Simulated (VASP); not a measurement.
# Co (P6_3/mmc) in VASP: further runs

The runs below take Co through relaxation of cell and atoms, single point, with PBE.

All numbers are computed with VASP 6.6.1; they aren't measurements. Logs are shortened: lines on timing, memory, paths and dates and some standing lists are left out, and cuts for length are marked.

## (1) The cell of the first run

The structure is hexagonal, space group P6_3/mmc (No. 194). The conventional cell has a = 2.507 Å, b = 2.507 Å, c = 4.069 Å, α = 90.00°, β = 90.00°, γ = 120.00°. Co (site symmetry -6m2) has 12 Co at 2.50 to 2.51 Å within 3.3 Å.

## (2) Relaxation of cell and atoms, PBE, collinear spin, antiferromagnetic start

INCAR

```
SYSTEM = Co
  PREC = Accurate
  ENCUT = 600
  EDIFF = 1E-7
  ISMEAR = -1
  SIGMA = 0.05
  LREAL = .False.
  LASPH = .True.
  NELM = 150
  ALGO = Normal
  ISIF = 3
  LWAVE = .False.
  LCHARG = .False.
  ISPIN = 2
  MAGMOM = 1.7 -1.7
  LORBIT = 11
  LMAXMIX = 4
  GGA = PE
  IBRION = 2
  NSW = 80
  EDIFFG = -0.01
```

KPOINTS

```
Automatic mesh
0
Gamma
  14 14 8
  0 0 0
```

POSCAR

```
Co
1.0
    2.5070990085      0.0000000000      0.0000000000
   -1.2535495042      2.1712114311      0.0000000000
    0.0000000000      0.0000000000      4.0686000000
Co
2
Direct
    0.3333333333      0.6666666667      0.2500000000
    0.6666666667      0.3333333333      0.7500000000
```

Potentials or basis: VASP PAW PBE potentials, release 64 (Co).

Command:

```bash
$ cat potpaw_PBE.64/Co/POTCAR > POTCAR
$ mpirun -np 1 vasp_std > vasp.out
```

OUTCAR:

```text
SYSTEM = Co
   PREC = Accurate
   ENCUT = 600
   EDIFF = 1E-7
   ISMEAR = -1
   LREAL = .False.
   LASPH = .True.
   NELM = 150
   ISIF = 3
   ISPIN = 2
   LORBIT = 11
   GGA = PE
   IBRION = 2
   NSW = 80
   EDIFFG = -0.01

 ion  position               nearest neighbor table
   1  0.333  0.667  0.250-   2 2.50   2 2.50   2 2.50   2 2.50   2 2.50   2 2.50
   2  0.667  0.333  0.750-   1 2.50   1 2.50   1 2.50   1 2.50   1 2.50   1 2.50

  LATTYP: Found a hexagonal cell.
 ALAT       =     2.5070990085
 C/A-ratio  =     1.6228318013

  Lattice vectors:

 A1 = (   2.5070990085,   0.0000000000,   0.0000000000)
 A2 = (  -1.2535495042,   2.1712114311,   0.0000000000)
 A3 = (   0.0000000000,   0.0000000000,   4.0686000000)

Analysis of symmetry for initial positions (statically):
=====================================================================
 Subroutine PRICEL returns:
 Original cell was already a primitive cell.

 Routine SETGRP: Setting up the symmetry group for a
 hexagonal supercell.

 Subroutine GETGRP returns: Found 24 space group operations
 (whereof 12 operations were pure point group operations)
 out of a pool of 24 trial point group operations.

The static configuration has the point symmetry D_3d.
 The point group associated with its full space group is D_6h.

Analysis of symmetry for dynamics (positions and initial velocities):
=====================================================================
 Subroutine PRICEL returns:
 Original cell was already a primitive cell.

 Routine SETGRP: Setting up the symmetry group for a
 hexagonal supercell.

 Subroutine GETGRP returns: Found 24 space group operations
 (whereof 12 operations were pure point group operations)
 out of a pool of 24 trial point group operations.

The dynamic configuration has the point symmetry D_3d.
 The point group associated with its full space group is D_6h.

Analysis of structural, dynamic, and magnetic symmetry:
=====================================================================
 Subroutine PRICEL returns:
 Original cell was already a primitive cell.

 Routine SETGRP: Setting up the symmetry group for a
 hexagonal supercell.

 Subroutine GETGRP returns: Found 24 space group operations
 (whereof 12 operations were pure point group operations)
 out of a pool of 24 trial point group operations.

The overall configuration has the point symmetry D_3d.
 The point group associated with its full space group is D_6h.

 Subroutine INISYM returns: Found 24 space group operations
 (whereof 12 operations are pure point group operations),
 and found     1 'primitive' translations

----------------------------------------------------------------------------------------

                                     Primitive cell

  volume of cell :      22.1472

  direct lattice vectors                    reciprocal lattice vectors
     2.507099009  0.000000000  0.000000000     0.398867375  0.230286186  0.000000000
    -1.253549504  2.171211431  0.000000000     0.000000000  0.460572372  0.000000000
     0.000000000  0.000000000  4.068600000     0.000000000  0.000000000  0.245784791

  length of vectors
     2.507099009  2.507099008  4.068600000     0.460572372  0.460572372  0.245784791

  position of ions in fractional coordinates (direct lattice)
     0.333333333  0.666666667  0.250000000
     0.666666667  0.333333333  0.750000000

  ion indices of the primitive-cell ions
   primitive index   ion index
                 1           1
                 2           2

----------------------------------------------------------------------------------------

 KPOINTS: Automatic mesh

Automatic generation of k-mesh.
 Grid dimensions read from file:
 generate k-points for:   14   14    8

 Generating k-lattice:

  Cartesian coordinates                     Fractional coordinates (reciprocal lattice)
     0.028490527  0.016449013  0.000000000     0.071428571  0.000000000  0.000000000
     0.000000000  0.032898027  0.000000000     0.000000000  0.071428571  0.000000000
     0.000000000  0.000000000  0.030723099     0.000000000  0.000000000  0.125000000

  Length of vectors
     0.032898027  0.032898027  0.030723099

  Shift w.r.t. Gamma in fractional coordinates (k-lattice)
     0.000000000  0.000000000  0.000000000

 Subroutine IBZKPT returns following result:
 ===========================================

 Found    120 irreducible k-points:

 Following reciprocal coordinates:
            Coordinates               Weight
  0.000000  0.000000  0.000000      1.000000
  0.071429  0.000000  0.000000      6.000000
  0.142857  0.000000  0.000000      6.000000
  0.214286  0.000000  0.000000      6.000000
  0.285714  0.000000  0.000000      6.000000
  0.357143  0.000000  0.000000      6.000000
[... 16 lines left out ...]
  0.285714  0.285714  0.000000      6.000000
  0.357143  0.285714  0.000000      6.000000
 [... further k-points ...]
   k-points           NKPTS =    120   k-points in BZ     NKDIM =    120   number of bands    NBANDS=     13
   number of dos      NEDOS =    301   number of ions     NIONS =      2
   total plane-waves  NPLWV =  14400
   dimension x,y,z NGX =    20 NGY =   20 NGZ =   36
   dimension x,y,z NGXF=    40 NGYF=   40 NGZF=   72
   ions per type =               2
   NGX,Y,Z   is equivalent  to a cutoff of  13.26, 13.26, 14.71 a.u.
   NGXF,Y,Z  is equivalent  to a cutoff of  26.52, 26.52, 29.42 a.u.
 SYSTEM =  Co
   PREC   = accura    normal or accurate (medium, high low for compatibility)
   ISTART =      0    job   : 0-new  1-cont  2-samecut
   ICHARG =      2    charge: 1-file 2-atom 10-const
   ISPIN  =      2    spin polarized calculation?
   LNONCOLLINEAR =      F non collinear calculations
   LSORBIT =      F    spin-orbit coupling
   LASPH  =      T    aspherical Exc in radial PAW
   ENCUT  =  600.0 eV  44.10 Ry    6.64 a.u.   5.01  5.01  8.13*2*pi/ulx,y,z
   NELM   =    150;   NELMIN=  2; NELMDL= -5     # of ELM steps
   EDIFF  = 0.1E-06   stopping-criterion for ELM
   LREAL  =      F    real-space projection
   EDIFFG = -.1E-01   stopping-criterion for IOM
   NSW    =     80    number of steps for IOM
   IBRION =      2    ionic relax: 0-MD 1-quasi-New 2-CG
   NFREE  =      1    steps in history (QN), initial steepest desc. (CG)
   ISIF   =      3    stress and relaxation
   ISYM   =      2    0-nonsym 1-usesym 2-fastsym
   POTIM  = 0.5000    time-step for ionic-motion
   TEBEG  =    0.0;   TEEND  =   0.0 temperature during run
   PSTRESS=    0.0 pullay stress
   NELECT =      18.0000    total number of electrons
   NUPDOWN=      -1.0000    fix difference up-down
   EMIN   =  10.00;   EMAX   =-10.00  energy-range for DOS
   EFERMI =   0.00;   METHOD = LEGACY
   ISMEAR =    -1;   SIGMA  =   0.05  broadening in eV -4-tet -1-fermi 0-gaus
   EFERMI_NEDOS =   21; number of points for ismear=-14 and -15
   IALGO  =     38    algorithm
   IMIX   =      4    mixing-type and parameters
     AMIX     =   0.40;   BMIX     =  1.00
     AMIX_MAG =   1.60;   BMIX_MAG =  1.00
  volume/ion in A,a.u.               =      11.07        74.73
  Fermi-wavevector in a.u.,A,eV,Ry     =   1.527775  2.887077 31.757320  2.334097
  Thomas-Fermi vector in A             =   2.635625
   LORBIT       =     11    0 simple, 1 ext, 2 COOP (PROOUT), +10 PAW based schemes
   GGA     = PE    functional components
   LHFCALC =     F    Hartree Fock is set to
   AEXX    =    0.0000 exact exchange contribution
   IVDW    =     0    specifies the selected vdW correction
   LEPSILON=     F    determine dielectric tensor
   LRPA    =     F    only Hartree local field effects (RPA)
 conjugate gradient relaxation of ions
 spin polarized calculation
  energy-cutoff  :      600.00
  volume of cell :       22.15
 maximum number of plane-waves:       764
 NGX is ok and might be reduce to    20

--------------------------------------- Ionic step        1  -------------------------------------------

 number of electron      17.9999999 magnetization       0.0000000

 number of electron      17.9999999 magnetization      -0.0000000

 Free energy of the ion-electron system (eV)
  ---------------------------------------------------
  ext. energy  EPLUGINS =         0.00000000
  ---------------------------------------------------
  free energy    TOTEN  =       -13.60691806 eV

  energy without entropy =      -13.56213792  energy(sigma->0) =      -13.58452799

 E-fermi :   9.9534     XC(G=0): -13.2958

 val. band max:        9.9441258283   @ k =   0.2857   0.2857   0.5000
 cond. band min:       9.9554017785   @ k =   0.3571   0.1429   0.3750
 fundamental gap:      0.0112759503
 Fermi energy:         9.9533946673

 spin component 1

 k-point     1 :       0.0000    0.0000    0.0000
  band No.  band energies     occupation
      1       1.1703      1.00000
      2       5.3354      1.00000
      3       7.8416      1.00000
      4       7.8416      1.00000
      5       8.1214      1.00000
      6       8.6101      1.00000
      7       8.6101      1.00000
      8       8.9143      1.00000
      9       8.9143      1.00000
     10       9.8071      0.94910
     11      10.1992      0.00727
     12      10.1992      0.00727
     13      16.5494      0.00000
[... 1051 lines left out ...]
  FREE ENERGIE OF THE ION-ELECTRON SYSTEM (eV)
  ---------------------------------------------------
  free  energy   TOTEN  =       -13.6602018900 eV

  energy  without entropy=      -13.6123295750  energy(sigma->0) =      -13.63626573

--------------------------------------- Ionic step        9  -------------------------------------------

 number of electron      18.0000005 magnetization       0.0000000

 number of electron      18.0000005 magnetization      -0.0000000

 Free energy of the ion-electron system (eV)
  ---------------------------------------------------
  ext. energy  EPLUGINS =         0.00000000
  ---------------------------------------------------
  free energy    TOTEN  =       -13.66040272 eV

  energy without entropy =      -13.61283186  energy(sigma->0) =      -13.63661729

 E-fermi :  10.9709     XC(G=0): -13.7320

 val. band max:       10.9649376798   @ k =   0.3571   0.0714   0.2500
 cond. band min:      10.9755725028   @ k =   0.2857   0.0000   0.3750
 fundamental gap:      0.0106348230
 Fermi energy:        10.9709101362

 spin component 1

 k-point     1 :       0.0000    0.0000    0.0000
  band No.  band energies     occupation
      1       1.7893      1.00000
      2       6.0519      1.00000
      3       9.0353      1.00000
      4       9.0650      1.00000
      5       9.0650      1.00000
      6       9.4317      1.00000
      7       9.4317      1.00000
      8       9.8138      1.00000
      9       9.8138      1.00000
     10      10.9029      0.79591
     11      11.0646      0.13310
     12      11.0646      0.13310
     13      18.3005      0.00000
[... 778 lines left out ...]
 POSITION                                       TOTAL-FORCE (eV/Angst)
 -----------------------------------------------------------------------------------
     -0.00000      1.41555      0.98891        -0.000000     -0.000000      0.000000
      1.22590      0.70777      2.96674         0.000000      0.000000      0.000000
 -----------------------------------------------------------------------------------
    total drift:                                0.000000      0.000000     -0.000000

  FREE ENERGIE OF THE ION-ELECTRON SYSTEM (eV)
  ---------------------------------------------------
  free  energy   TOTEN  =       -13.6604027173 eV

  energy  without entropy=      -13.6128318592  energy(sigma->0) =      -13.63661729

 reached required accuracy - stopping structural energy minimisation

 total charge

# of ion       s       p       d       tot
------------------------------------------
    1        0.504   0.561   7.313   8.378
    2        0.504   0.561   7.313   8.378
--------------------------------------------------
tot          1.009   1.122  14.625  16.756

 magnetization (x)

# of ion       s       p       d       tot
------------------------------------------
    1       -0.000   0.000   0.000   0.000
    2        0.000  -0.000  -0.000  -0.000
--------------------------------------------------
tot          0.000   0.000   0.000   0.000
```

Wall time 9.9 min (1 thread of AMD EPYC 7R13, shared host); peak memory 0.21 GiB.

Results:

```yaml
Free_energy: -13.6604 eV
Relaxed_volume: 10.30 Å³/atom
Relaxed_cell: a = 2.452 Å, b = 2.452 Å, c = 3.956 Å, α = 90.00°, β = 90.00°, γ = 120.00°
Space_group_after_relaxing_to_0.1_Å: P6_3/mmc (No. 194)
Energy_gained_by_relaxing: 26.7 meV/atom
Ionic_steps: 9
Pressure_after_relaxing: 0.0 GPa
Band_gap_on_the_k_mesh: zero (filled and empty bands overlap)
Net_moment: 0.00 μB per cell
Valence_electrons_inside_the_program's_atomic_spheres: Co 8.38
```

The path:
| step | energy change (eV) | largest force (eV/Å) | pressure (GPa) | volume (Å³) |
| --- | --- | --- | --- | --- |
| 1 | 0.0000 | 0.0000 | -10.05 | 22.15 |
| 2 | -0.0379 | 0.0000 | 7.95 | 19.99 |
| 3 | -0.0524 | 0.0000 | -0.89 | 20.67 |
| 4 | -0.0525 | 0.0000 | -0.09 | 20.60 |
| 5 | -0.0525 | 0.0000 | 0.28 | 20.57 |
| 6 | -0.0533 | 0.0000 | 0.74 | 20.53 |
| 7 | -0.0533 | 0.0000 | 0.76 | 20.53 |
| 8 | -0.0533 | 0.0000 | -0.84 | 20.66 |
| 9 | -0.0535 | 0.0000 | 0.01 | 20.59 |

Final structure:
```xyz
2
Lattice="2.4518 0.0000 0.0000 -1.2259 2.1233 0.0000 0.0000 0.0000 3.9557" Properties=species:S:1:pos:R:3 pbc="T T T"
Co    0.0000    1.4155    0.9889
Co    1.2259    0.7078    2.9667
```

Caveat: the moments typed at the start vanished in this run.

## (3) Single point, PBE, collinear spin, ferromagnetic start

This run uses another cell than the first one, of 10.84 Å³/atom.

INCAR

```
SYSTEM = Co
PREC     = Accurate       ! precision mode
ENCUT    = 600            ! plane-wave cutoff, eV
EDIFF    = 1E-6           ! SCF threshold, eV
ISMEAR   = -1             ! smearing method
SIGMA    = 0.1            ! smearing width, eV
LREAL    = .FALSE.        ! projectors in reciprocal space
LASPH    = .TRUE.         ! aspherical terms in the spheres
NELM     = 200            ! most SCF steps
ALGO     = Normal         ! electronic algorithm
ISIF     = 2              ! what is computed and relaxed
LWAVE    = .FALSE.        ! write WAVECAR
LCHARG   = .TRUE.         ! write CHGCAR
ISPIN    = 2              ! spin polarisation
MAGMOM   = 1.69 1.69      ! initial moments
LORBIT   = 11             ! projections on sites
LMAXMIX  = 4              ! l up to which the mixer works
GGA      = PE             ! functional
LELF     = .TRUE.         ! ELF
LVHAR    = .TRUE.       
NBANDS   = 20             ! bands
GGA_COMPAT= .FALSE.
```

KPOINTS

```
Automatic mesh
0
G
  7 7 4
  0 0 0
```

POSCAR

```
Co
1.0
    2.4935221394      0.0000000000      0.0000000000
   -1.2467610697      2.1594535177      0.0000000000
    0.0000000000      0.0000000000      4.0277847502
Co
2
Direct
    0.3333333333      0.6666666667      0.2500000000
    0.6666666667      0.3333333333      0.7500000000
```

Potentials or basis: VASP PAW PBE potentials, release 64 (Co).

Command:

```bash
$ cat potpaw_PBE.64/Co/POTCAR > POTCAR
$ mpirun -np 1 vasp_std > vasp.out
```

OUTCAR:

```text
SYSTEM = Co
   PREC = Accurate
   ENCUT = 600
   EDIFF = 1E-6
   ISMEAR = -1
   LREAL = .FALSE.
   LASPH = .TRUE.
   NELM = 200
   ISIF = 2
   ISPIN = 2
   LORBIT = 11
   GGA = PE

 ion  position               nearest neighbor table
   1  0.333  0.667  0.250-   2 2.48   2 2.48   2 2.48   2 2.48   2 2.48   2 2.48
   2  0.667  0.333  0.750-   1 2.48   1 2.48   1 2.48   1 2.48   1 2.48   1 2.48

  LATTYP: Found a hexagonal cell.
 ALAT       =     2.4935221394
 C/A-ratio  =     1.6152993737

  Lattice vectors:

 A1 = (   2.4935221394,   0.0000000000,   0.0000000000)
 A2 = (  -1.2467610697,   2.1594535177,   0.0000000000)
[... 1317 lines left out ...]

 VOLUME and BASIS-vectors are now :
 -----------------------------------------------------------------------------
  energy-cutoff  :      600.00
  volume of cell :       21.69
      direct lattice vectors                 reciprocal lattice vectors
     2.493522139  0.000000000  0.000000000     0.401039150  0.231540061  0.000000000
    -1.246761070  2.159453518  0.000000000     0.000000000  0.463080123  0.000000000
     0.000000000  0.000000000  4.027784750     0.000000000  0.000000000  0.248275432

 POSITION                                       TOTAL-FORCE (eV/Angst)
 -----------------------------------------------------------------------------------
     -0.00000      1.43964      1.00695         0.000000     -0.000000      0.000000
      1.24676      0.71982      3.02084        -0.000000      0.000000      0.000000
 -----------------------------------------------------------------------------------
    total drift:                                0.000000     -0.000000     -0.000000

  FREE ENERGIE OF THE ION-ELECTRON SYSTEM (eV)
  ---------------------------------------------------
  free  energy   TOTEN  =       -14.0710947227 eV

  energy  without entropy=      -14.0000159946  energy(sigma->0) =      -14.03555536

 total charge

# of ion       s       p       d       tot
------------------------------------------
    1        0.489   0.522   7.263   8.274
    2        0.489   0.522   7.263   8.274
--------------------------------------------------
tot          0.977   1.043  14.527  16.548

 magnetization (x)

# of ion       s       p       d       tot
------------------------------------------
    1       -0.014  -0.050   1.673   1.610
    2       -0.014  -0.050   1.673   1.610
--------------------------------------------------
tot         -0.028  -0.099   3.346   3.219
```

OSZICAR:

```text
N       E                     dE             d eps       ncg     rms          rms(c)
DAV:   1     0.894380104005E+02    0.89438E+02   -0.87034E+03  2040   0.132E+03
DAV:   2    -0.115655136540E+02   -0.10100E+03   -0.91081E+02  1952   0.227E+02
DAV:   3    -0.161597726080E+02   -0.45943E+01   -0.43907E+01  2224   0.586E+01
DAV:   4    -0.162310336901E+02   -0.71261E-01   -0.71201E-01  2364   0.633E+00
DAV:   5    -0.162329553101E+02   -0.19216E-02   -0.19215E-02  2260   0.991E-01    0.148E+01
DAV:   6    -0.145277596434E+02    0.17052E+01   -0.72370E+00  2152   0.567E+01    0.716E+00
DAV:   7    -0.141042674801E+02    0.42349E+00   -0.11998E+00  2208   0.210E+01    0.373E+00
DAV:   8    -0.140853253249E+02    0.18942E-01   -0.18499E-02  2516   0.156E+00    0.186E+00
DAV:   9    -0.140707966056E+02    0.14529E-01   -0.38554E-03  2984   0.108E+00    0.570E-01
DAV:  10    -0.140708813864E+02   -0.84781E-04   -0.47079E-04  2588   0.257E-01    0.333E-01
DAV:  11    -0.140710932451E+02   -0.21186E-03   -0.37005E-04  2732   0.324E-01    0.333E-02
DAV:  12    -0.140710957201E+02   -0.24750E-05   -0.33278E-05  2016   0.472E-02    0.181E-02
DAV:  13    -0.140710939598E+02    0.17603E-05   -0.30748E-06  2088   0.217E-02    0.119E-02
DAV:  14    -0.140710947227E+02   -0.76283E-06   -0.85118E-07  1468   0.792E-03
   1 F= -.14071095E+02 E0= -.14035555E+02  d E =-.710787E-01  mag=     3.1842
```

stdout:

```text
POSCAR found type information on POSCAR Co
 POSCAR found :  1 types and       2 ions
 scaLAPACK will be used
 LDA part: xc-table for (Slater+PW92), standard interpolation
 POSCAR, INCAR and KPOINTS ok, starting setup
 FFT: planning ... GRIDC
 FFT: planning ... GRID_SOFT
 FFT: planning ... GRID
 WAVECAR not read
 entering main loop
```

Run time: 14 s. Hardware: 1 thread of Intel Xeon 8481C, shared host; peak memory 0.15 GiB.

What came out:

- Free energy: -14.0711 eV
- Pressure: -0.4 GPa
- Net moment: 3.18 μB per cell
- Site moments: Co +1.61 μB
- Valence electrons inside the program's atomic spheres: Co 8.27

Stress tensor (GPa, compression positive):
```
-0.36  0.00  0.00
 0.00 -0.36  0.00
 0.00  0.00 -0.51
```

Caveat: the k points lie up to 0.42 Å⁻¹ apart.

[end of part 1 of 2]
